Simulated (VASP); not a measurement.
# Si10H5Cl in VASP: notebook, part 2 of 2

VASP 6.6.1. Earlier steps stand in the parts before.

## (3) Single point, PBE

INCAR reads:

```
PREC = Accurate
ENCUT = 520
EDIFF = 1E-6
ISMEAR = -1
SIGMA = 0.02
LREAL = Auto
LASPH = T
NELM = 60
ALGO = Normal
ISIF = 2
LWAVE = F
LCHARG = F
GGA = PE
NBANDS = 74
```

KPOINTS reads:

```
regular mesh
0
Gamma
  2 2 1
```

POSCAR reads:

```
Si10H5Cl
1.0
    7.6791800000      0.0000000000      0.0000000000
    0.0000000000      7.6791800000      0.0000000000
    0.0000000000      0.0000000000     18.2543620000
H Si Cl
10 20 2
Direct
    0.4093920100      0.0000000000      0.0547814300
    0.0906079700      0.0000000000      0.0547814300
    0.9093919800      0.0000000000      0.0547814300
    0.5906079500      0.0000000000      0.0547814300
    0.4093920100      0.4999999800      0.0547814300
    0.0906079700      0.4999999800      0.0547814300
    0.9093919800      0.4999999800      0.0547814300
    0.5906079500      0.4999999800      0.0547814300
    0.2496117021      0.4738465741      0.4717147250
    0.7495024888      0.4740439541      0.4716631574
    0.2499999900      0.0000000000      0.1021947500
    0.7499999700      0.0000000000      0.1021947500
    0.2499999900      0.4999999800      0.1021947500
    0.7499999700      0.4999999800      0.1021947500
    0.2503021128      0.2500724237      0.1734063521
    0.7502652109      0.2500879003      0.1733997007
    0.2499476739      0.7498927076      0.1795008667
    0.7499249885      0.7498758483      0.1795040685
    0.0002712862      0.2513535385      0.2458325915
    0.5002902974      0.2512876489      0.2458596197
   -0.0000873415      0.7492908125      0.2568961987
    0.4999015426      0.7493067534      0.2569129524
   -0.0003958825      0.0116235048      0.3260762462
    0.4996540354      0.0115990371      0.3261383826
   -0.0002020332      0.4883717646      0.3273351089
    0.4997398942      0.4883508510      0.3273198350
    0.2495752565      0.0938469345      0.3925911243
    0.7496590665      0.0940127544      0.3926171738
    0.2497333946      0.4091499058      0.3941912433
    0.7497129268      0.4092763825      0.3941503685
    0.7506178867      0.9936899598      0.4989775227
    1.2501481033      0.9929786160      0.4988705581
```

Potentials or basis: VASP PAW PBE potentials, release 64 (H, Si, Cl).

Launch:

```console
> cat potpaw_PBE.64/H/POTCAR potpaw_PBE.64/Si/POTCAR potpaw_PBE.64/Cl/POTCAR > POTCAR
> mpirun -np 1 vasp_std > vasp.out
```

OUTCAR:

```text
PREC = Accurate
   ENCUT = 520
   EDIFF = 1E-6
   ISMEAR = -1
   LREAL = Auto
   LASPH = T
   NELM = 60
   ISIF = 2
   GGA = PE

 ion  position               nearest neighbor table
   1  0.409  0.000  0.055-  11 1.50
   2  0.091  0.000  0.055-  11 1.50
   3  0.909  0.000  0.055-  12 1.50
   4  0.591  0.000  0.055-  12 1.50
   5  0.409  0.500  0.055-  13 1.50
   6  0.091  0.500  0.055-  13 1.50
   7  0.909  0.500  0.055-  14 1.50
   8  0.591  0.500  0.055-  14 1.50
[... 530 lines left out ...]
  Total       17.0884988      1.1607974     -0.4071508      0.0093686      0.0742544      0.0378132
  in kB       25.4342034      1.7277093     -0.6059956      0.0139441      0.1105189      0.0562805
  external PRESSURE =       8.8519723 kB  Pullay stress =       0.0000000 kB

 VOLUME and BASIS-vectors are now :
 -----------------------------------------------------------------------------
  energy-cutoff  :      520.00
  volume of cell :     1076.46
      direct lattice vectors                 reciprocal lattice vectors
     7.679180000  0.000000000  0.000000000     0.130222237  0.000000000  0.000000000
     0.000000000  7.679180000  0.000000000     0.000000000  0.130222237  0.000000000
     0.000000000  0.000000000 18.254362000     0.000000000  0.000000000  0.054781427

 POSITION                                       TOTAL-FORCE (eV/Angst)
 -----------------------------------------------------------------------------------
      3.14379      0.00000      1.00000        -0.630239     -0.082631      0.003650
      0.69579      0.00000      1.00000         0.629907     -0.080018      0.004570
      6.98338      0.00000      1.00000        -0.630202     -0.082671      0.003822
      4.53538      0.00000      1.00000         0.629859     -0.080101      0.004553
      3.14379      3.83959      1.00000        -0.629562      0.083148      0.000194
      0.69579      3.83959      1.00000         0.629135      0.080109      0.001447
[... 24 lines left out ...]
      5.76413      7.63072      9.10852        -0.004880      0.008878     -0.012661
      1.92093      7.62526      9.10656        -0.000496      0.012164     -0.013178
 -----------------------------------------------------------------------------------
    total drift:                                0.000374      0.002320      0.005013

  FREE ENERGIE OF THE ION-ELECTRON SYSTEM (eV)
  ---------------------------------------------------
  free  energy   TOTEN  =      -145.5166586101 eV

  energy  without entropy=     -145.5166586101  energy(sigma->0) =     -145.51665861
```

Run time: 8.4 min. Hardware: 1 thread of Intel Xeon 6975P-C (Granite Rapids), shared host; peak memory 1 GiB.

What came out:

```
Free energy            : -145.5167 eV
Largest force          : 0.636 eV/Å
Band gap on the k mesh : 1.30 eV
```

Forces on the atoms (eV/Å):
```
H   -0.630 -0.083  0.004
H    0.630 -0.080  0.005
H   -0.630 -0.083  0.004
H    0.630 -0.080  0.005
H   -0.630  0.083  0.000
H    0.629  0.080  0.001
H   -0.629  0.083  0.001
H    0.629  0.080  0.001
H    0.003  0.002 -0.010
H    0.003  0.001 -0.010
Si   0.000 -0.246  0.014
Si   0.000 -0.246  0.015
Si   0.002  0.240 -0.005
Si  -0.001  0.241 -0.006
Si  -0.003 -0.001  0.004
Si  -0.002 -0.003  0.005
Si  -0.001 -0.003 -0.001
Si   0.000 -0.002 -0.001
Si  -0.005 -0.001 -0.008
Si  -0.007 -0.001 -0.010
Si  -0.001  0.007 -0.005
Si   0.000  0.007 -0.006
Si   0.004  0.010 -0.001
Si   0.004  0.008 -0.003
Si   0.002  0.007 -0.012
Si   0.001  0.007 -0.011
Si   0.002 -0.021  0.018
Si   0.003 -0.021  0.016
Si   0.000 -0.003  0.011
Si   0.001 -0.003  0.012
Cl  -0.005  0.009 -0.013
Cl   0.000  0.012 -0.013
```

Levels at points of the mesh, in eV from the valence-band top:
```csv
k point,band 50,band 51,band 52,band 53,band 54,band 55
"(0.00, 0.00, 0.00)",-0.49,-0.38,-0.21,1.30,1.60,1.71
"(0.50, 0.00, 0.00)",-0.75,-0.40,-0.40,2.16,2.16,2.48
"(0.00, 0.50, 0.00)",-0.96,-0.31,0.00,1.52,1.84,2.28
"(0.50, 0.50, 0.00)",-1.13,-0.82,-0.82,2.30,2.30,2.36
```

Caveat: there is no dipole correction, which matters where the two faces differ.

## (4) Single point, PBE

INCAR reads:

```
ALGO     = Normal         # electronic algorithm
EDIFF    = 1E-6           # SCF threshold, eV
ENCUT    = 520            # plane-wave cutoff, eV
GGA      = PE             # functional
ISIF     = 2              # what is computed and relaxed
ISMEAR   = -1             # smearing method
LASPH    = True           # aspherical terms in the spheres
LCHARG   = True           # write CHGCAR
LELF     = True           # ELF
LREAL    = Auto         
LVHAR    = True         
LWAVE    = False          # write WAVECAR
NBANDS   = 74             # bands
NELM     = 60             # most SCF steps
PREC     = Accurate       # precision mode
SIGMA    = 0.02           # smearing width, eV
```

KPOINTS reads:

```
k-points
0
Gamma
  2 2 1
```

POSCAR reads:

```
Si10H5Cl
1.0
    7.6791800000      0.0000000000      0.0000000000
    0.0000000000      7.6791800000      0.0000000000
    0.0000000000      0.0000000000     18.2543620000
H Si Cl
10 20 2
Direct
    0.4093920184      0.0000000000      0.0547814270
    0.0906079816      0.0000000000      0.0547814270
    0.9093920184      0.0000000000      0.0547814270
    0.5906079816      0.0000000000      0.0547814270
    0.4093920184      0.5000000000      0.0547814270
    0.0906079816      0.5000000000      0.0547814270
    0.9093920184      0.5000000000      0.0547814270
    0.5906079816      0.5000000000      0.0547814270
    0.2495020302      0.4740620743      0.4716609104
    0.7496106355      0.4738643970      0.4717125693
    0.2500000000      0.0000000000      0.1021948069
    0.7500000000      0.0000000000      0.1021948069
    0.2500000000      0.5000000000      0.1021948069
    0.7500000000      0.5000000000      0.1021948069
    0.2502655231      0.2500877698      0.1733998153
    0.7503023760      0.2500724036      0.1734064439
    0.2499248618      0.7498761587      0.1795042193
    0.7499475204      0.7498930875      0.1795009872
    0.0002906560      0.2512873770      0.2458597019
    0.5002715134      0.2513531393      0.2458326947
   -0.0000985782      0.7493077386      0.2569132244
    0.4999124907      0.7492918515      0.2568965160
   -0.0003463912      0.0115999365      0.3261390346
    0.4996036035      0.0116244182      0.3260769672
   -0.0002605747      0.4883508395      0.3273195196
    0.4997975044      0.4883716751      0.3273347488
    0.2496585573      0.0940119909      0.3926187615
    0.7495746942      0.0938462180      0.3925925760
    0.2497124693      0.4092784646      0.3941504502
    0.7497327840      0.4091520188      0.3941913719
    0.2506171232      0.9936770593      0.4989785455
    0.7501475418      0.9929656552      0.4988712835
```

Potentials or basis: VASP PAW PBE potentials, release 64 (H, Si, Cl).

Launch:

```console
> cat potpaw_PBE.64/H/POTCAR potpaw_PBE.64/Si/POTCAR potpaw_PBE.64/Cl/POTCAR > POTCAR
> mpirun -np 1 vasp_std > vasp.out
```

OUTCAR:

```text
EDIFF = 1E-6
   ENCUT = 520
   GGA = PE
   ISIF = 2
   ISMEAR = -1
   LASPH = True
   LREAL = Auto
   NELM = 60
   PREC = Accurate

 ion  position               nearest neighbor table
   1  0.409  0.000  0.055-  11 1.50
   2  0.091  0.000  0.055-  11 1.50
   3  0.909  0.000  0.055-  12 1.50
   4  0.591  0.000  0.055-  12 1.50
   5  0.409  0.500  0.055-  13 1.50
   6  0.091  0.500  0.055-  13 1.50
   7  0.909  0.500  0.055-  14 1.50
   8  0.591  0.500  0.055-  14 1.50
   9  0.250  0.474  0.472-  29 1.50
  10  0.750  0.474  0.472-  30 1.50
  11  0.250  0.000  0.102-   1 1.50   2 1.50  15 2.32  17 2.38
  12  0.750  0.000  0.102-   3 1.50   4 1.50  16 2.32  18 2.38
  13  0.250  0.500  0.102-   5 1.50   6 1.50  15 2.32  17 2.38
  14  0.750  0.500  0.102-   7 1.50   8 1.50  16 2.32  18 2.38
  15  0.250  0.250  0.173-  13 2.32  11 2.32  20 2.33  19 2.33
  16  0.750  0.250  0.173-  14 2.32  12 2.32  20 2.33  19 2.33
[... 12 lines left out ...]
  29  0.250  0.409  0.394-   9 1.50  25 2.35  26 2.35  27 2.42
  30  0.750  0.409  0.394-  10 1.50  26 2.35  25 2.35  28 2.42
  31  0.251  0.994  0.499-  27 2.09
  32  0.750  0.993  0.499-  28 2.09

  LATTYP: Found a simple tetragonal cell.
 ALAT       =     7.6791800000
 C/A-ratio  =     2.3771238596

  Lattice vectors:

 A1 = (   7.6791800000,   0.0000000000,   0.0000000000)
 A2 = (   0.0000000000,   7.6791800000,   0.0000000000)
 A3 = (   0.0000000000,   0.0000000000,  18.2543620000)

Analysis of symmetry for initial positions (statically):
=====================================================================
 Subroutine PRICEL returns:
 Original cell was already a primitive cell.

 Routine SETGRP: Setting up the symmetry group for a
 simple tetragonal supercell.

 Subroutine GETGRP returns: Found  1 space group operations
 (whereof  1 operations were pure point group operations)
 out of a pool of 16 trial point group operations.

[... 175 lines left out ...]
  Fermi-wavevector in a.u.,A,eV,Ry     =   0.751197  1.419556  7.677725  0.564297
  Thomas-Fermi vector in A             =   1.848123
   LORBIT       =      0    0 simple, 1 ext, 2 COOP (PROOUT), +10 PAW based schemes
   GGA     = PE    functional components
   LHFCALC =     F    Hartree Fock is set to
   AEXX    =    0.0000 exact exchange contribution
   IVDW    =     0    specifies the selected vdW correction
   LEPSILON=     F    determine dielectric tensor
   LRPA    =     F    only Hartree local field effects (RPA)
 non-spin polarized calculation
  energy-cutoff  :      520.00
  volume of cell :     1076.46
 maximum number of plane-waves:     29043
 NGX is ok and might be reduce to    60

 number of electron     104.0000007 magnetization

 Free energy of the ion-electron system (eV)
  ---------------------------------------------------
  ext. energy  EPLUGINS =         0.00000000
  ---------------------------------------------------
  free energy    TOTEN  =      -145.51665781 eV

  energy without entropy =     -145.51665781  energy(sigma->0) =     -145.51665781

 E-fermi :  -0.3153     XC(G=0):  -4.9609

 val. band max:       -0.8039465765   @ k =   0.0000   0.5000   0.0000
 cond. band min:       0.4974295887   @ k =   0.0000   0.0000   0.0000
 fundamental gap:      1.3013761652
 Fermi energy:        -0.3152700771

 k-point     1 :       0.0000    0.0000    0.0000
  band No.  band energies     occupation
      1     -16.2630      2.00000
      2     -16.1451      2.00000
      3     -11.9609      2.00000
      4     -10.8848      2.00000
      5     -10.1446      2.00000
      6     -10.0877      2.00000
[... 257 lines left out ...]
     63       3.0038      0.00000
     64       3.0041      0.00000
 [bands above 64 left out]

------------------------ aborting loop because EDIFF is reached ----------------------------------------

  FORCE on cell =-STRESS in cart. coord.  units (eV):
  Direction    XX          YY          ZZ          XY          YZ          ZX
  --------------------------------------------------------------------------------------
  -------------------------------------------------------------------------------------
  Total       17.0886511      1.1599813     -0.4079086      0.0093711      0.0747196      0.0377768
  in kB       25.4344301      1.7264946     -0.6071235      0.0139478      0.1112113      0.0562263
  external PRESSURE =       8.8512670 kB  Pullay stress =       0.0000000 kB

 VOLUME and BASIS-vectors are now :
 -----------------------------------------------------------------------------
  energy-cutoff  :      520.00
  volume of cell :     1076.46
      direct lattice vectors                 reciprocal lattice vectors
     7.679180000  0.000000000  0.000000000     0.130222237  0.000000000  0.000000000
     0.000000000  7.679180000  0.000000000     0.000000000  0.130222237  0.000000000
     0.000000000  0.000000000 18.254362000     0.000000000  0.000000000  0.054781427

 POSITION                                       TOTAL-FORCE (eV/Angst)
 -----------------------------------------------------------------------------------
      3.14379      0.00000      1.00000        -0.630222     -0.082669      0.003824
      0.69580      0.00000      1.00000         0.629867     -0.080097      0.004554
      6.98338      0.00000      1.00000        -0.630259     -0.082630      0.003651
      4.53539      0.00000      1.00000         0.629916     -0.080014      0.004571
      3.14379      3.83959      1.00000        -0.629505      0.082919      0.000512
      0.69580      3.83959      1.00000         0.629248      0.080339      0.001019
[... 24 lines left out ...]
      1.92453      7.63063      9.10853        -0.004881      0.009066     -0.012902
      5.76052      7.62516      9.10658        -0.000497      0.012340     -0.013382
 -----------------------------------------------------------------------------------
    total drift:                                0.000552      0.002215      0.005446

  FREE ENERGIE OF THE ION-ELECTRON SYSTEM (eV)
  ---------------------------------------------------
  free  energy   TOTEN  =      -145.5166578111 eV

  energy  without entropy=     -145.5166578110  energy(sigma->0) =     -145.51665781
```

stdout:

```text
POSCAR found type information on POSCAR H SiCl
 POSCAR found :  3 types and      32 ions
 scaLAPACK will be used
 LDA part: xc-table for (Slater+PW92), standard interpolation
 POSCAR, INCAR and KPOINTS ok, starting setup
 FFT: planning ... GRIDC
 FFT: planning ... GRID_SOFT
 FFT: planning ... GRID
 WAVECAR not read
 entering main loop
```

It took 7.8 min on 1 thread of Intel Xeon 6975P-C (Granite Rapids), shared host; peak memory 1 GiB.

Results:

```yaml
Free_energy: -145.5167 eV
Largest_force: 0.636 eV/Å
Band_gap_on_the_k_mesh: 1.30 eV
```

Forces in eV/Å, atoms in the order of the input:
```
H   -0.630 -0.083  0.004
H    0.630 -0.080  0.005
H   -0.630 -0.083  0.004
H    0.630 -0.080  0.005
H   -0.630  0.083  0.001
H    0.629  0.080  0.001
H   -0.630  0.083  0.000
H    0.629  0.080  0.001
H    0.003  0.001 -0.010
H    0.003  0.001 -0.010
Si   0.000 -0.246  0.015
Si   0.000 -0.246  0.014
Si  -0.001  0.241 -0.006
Si   0.002  0.240 -0.005
Si  -0.002 -0.003  0.005
Si  -0.003 -0.002  0.004
Si   0.000 -0.002 -0.001
Si  -0.001 -0.003 -0.001
Si  -0.007 -0.001 -0.010
Si  -0.005 -0.001 -0.008
Si   0.000  0.007 -0.006
Si  -0.001  0.007 -0.005
Si   0.004  0.008 -0.003
Si   0.004  0.010 -0.001
Si   0.001  0.007 -0.011
Si   0.002  0.007 -0.012
Si   0.003 -0.021  0.016
Si   0.002 -0.021  0.018
Si   0.001 -0.003  0.012
Si   0.000 -0.003  0.011
Cl  -0.005  0.009 -0.013
Cl   0.000  0.012 -0.013
```

Levels at points of the mesh, in eV from the valence-band top:
| k point | band 50 | band 51 | band 52 | band 53 | band 54 | band 55 |
| --- | --- | --- | --- | --- | --- | --- |
| (0.00, 0.00, 0.00) | -0.49 | -0.38 | -0.21 | 1.30 | 1.60 | 1.71 |
| (0.50, 0.00, 0.00) | -0.75 | -0.40 | -0.40 | 2.16 | 2.16 | 2.48 |
| (0.00, 0.50, 0.00) | -0.96 | -0.31 | 0.00 | 1.52 | 1.84 | 2.28 |
| (0.50, 0.50, 0.00) | -1.13 | -0.82 | -0.82 | 2.30 | 2.30 | 2.36 |

Caveat: there is no dipole correction, which matters where the two faces differ.
